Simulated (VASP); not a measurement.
# CdSe: single point with r2SCAN

CdSe:

```xyz
2
Lattice="0.0583 3.0792 3.0792 3.0792 0.0583 3.0792 3.0792 3.0792 0.0583" Properties=species:S:1:pos:R:3 pbc="T T T"
Cd    0.0126    0.0126    0.0126
Se    1.5415    1.5415    1.5415
```

| Item | Value |
| --- | --- |
| Program | VASP 6.6.1 |
| Task | single point |
| Functional | r2SCAN |
| Potentials or basis | VASP PAW PBE potentials, release 64 (Cd, Se) |
| Cutoff | 550 eV |
| k mesh | 6 × 6 × 6 |
| Occupations | gaussian, width 0.01 eV |
| Spin | non-collinear spin, zero start, spin-orbit coupling |
| Starting moments | [[0.0, 0.0, 0.0], [0.0, 0.0, 0.0]] μB |
| Dipole correction | no |
| Further INCAR settings | ALGO = Normal; EDIFF = 1e-06; NBANDS = 30 |

```
Pressure                                              : 1.1 GPa
Net moment                                            : 0.00 μB per cell
Valence electrons inside the program's atomic spheres : Cd 10.30; Se 3.91
```

Stress tensor (GPa, compression positive):
```
 1.09 -0.44 -0.44
-0.44  1.09 -0.44
-0.44 -0.44  1.09
```

Moments on the atoms (μB; x, y, z):
```
Cd  0.00 0.00 0.00
Se  0.00 0.00 0.00
```

Wall time 34 min on 1 thread of Oxide Virtual Turin-like Processor, on a shared host, peak memory 0.51 GiB.

Caveat: the PAW data sets were made with another functional, which shifts forces and pressure a little.
